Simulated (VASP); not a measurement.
Set up this calculation in VASP 6.6.1, as the native input.

| Item | Value |
| --- | --- |
| Task | single point |
| Functional | PBEsol |
| Potentials or basis | VASP PAW PBE potentials, release 64 (Sn_d, Se) |
| Cutoff | 500 eV |
| k mesh | 7 × 7 × 7 |
| Occupations | fermi-dirac, width 0.01 eV |
| Spin | no spin polarisation |
| Dipole correction | no |
| Further INCAR settings | ALGO = Normal; EDIFF = 1e-06; NBANDS = 17 |

The structure of SnSe lies in POSCAR:

```
SnSe
1.0
    0.0000000000      3.0100000000      3.0702000000
    3.0100000000      0.0000000000      3.0702000000
    3.0100000000      3.0100000000      0.0000000000
Sn Se
1 1
Direct
    0.0000000000      0.0000000000      0.0000000000
    0.5000000000      0.5000000000      0.5000000000
```

This cell differs from its parent crystal: zz strain of +2 %.

These files were run (other wordings do the same):

INCAR

```
ALGO = Normal
EDIFF = 1E-6
ENCUT = 500
GGA = PS
GGA_COMPAT = F
ISIF = 2
ISMEAR = -1
LASPH = T
LCHARG = F
LREAL = F
LWAVE = F
NBANDS = 17
NELM = 120
PREC = Accurate
SIGMA = 0.01
```

KPOINTS

```
k-points
0
Gamma
  7 7 7
```

Potentials or basis: VASP PAW PBE potentials, release 64 (Sn_d, Se).

Launch:

```bash
$ cat potpaw_PBE.64/Sn_d/POTCAR potpaw_PBE.64/Se/POTCAR > POTCAR
$ mpirun -np 1 vasp_std > vasp.out
```

Results of the run:

```json
{
  "Pressure": "-2.7 GPa",
  "Band gap on the k mesh": "0.67 eV (least direct gap 0.70 eV)"
}
```

Caveat: the cell differs from its parent crystal (zz strain of +2 %); semilocal functionals underestimate gaps, and a narrow one can read as zero; the PAW data sets were made with another functional, which shifts forces and pressure a little; spin-orbit coupling is left out, which moves the levels of the heavy elements.

It took 40 s on 1 thread of Intel Xeon 8259CL, with other jobs on the host, peak memory 0.19 GiB.
